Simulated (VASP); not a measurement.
A run of VASP 6.6.1 is set up as follows.

The input INCAR:

```
SYSTEM = Ge4S
PREC = Accurate ; ENCUT = 500
EDIFF = 1E-6 ; ISMEAR = 0
SIGMA = 0.2 ; LREAL = .FALSE.
LASPH = .TRUE. ; NELM = 120
ALGO = Normal ; ISIF = 2
LWAVE = .FALSE. ; LCHARG = .FALSE.
GGA = PE ; NBANDS = 39
GGA_COMPAT = .FALSE.
```

Contents of KPOINTS:

```
Automatic mesh
0
G
  4 4 4
  0 0 0
```

POSCAR

```
Ge4S
1.0
    4.9934790079      0.0000000000      0.0000000000
    0.0000000000      4.9934790079      0.0000000000
    0.0000000000      0.0000000000      4.9934790079
Ge S
4 1
Direct
    0.0000000000      0.0000000000      0.0000000000
    0.5000000000      0.0000000000      0.0000000000
    0.0000000000      0.5000000000      0.0000000000
    0.0000000000      0.0000000000      0.5000000000
    0.5000000000      0.5000000000      0.5000000000
```

Potentials or basis: VASP PAW PBE potentials, release 64 (Ge_d, S).

Command:

```sh
$ cat potpaw_PBE.64/Ge_d/POTCAR potpaw_PBE.64/S/POTCAR > POTCAR
$ mpirun -np 1 vasp_std > vasp.out
```

(1) Estimate the pressure.

(2) Predict the band gap on the k mesh.

## Answers

(1) 0.0 GPa.

(2) zero (bands 31 and 32 overlap by 0.98 eV).

Time and hardware: the PBE single point behind this (5 atoms in its input) took 26 s on one MPI rank of Intel Xeon 8481C. The host was shared with other jobs, which can slow a run.
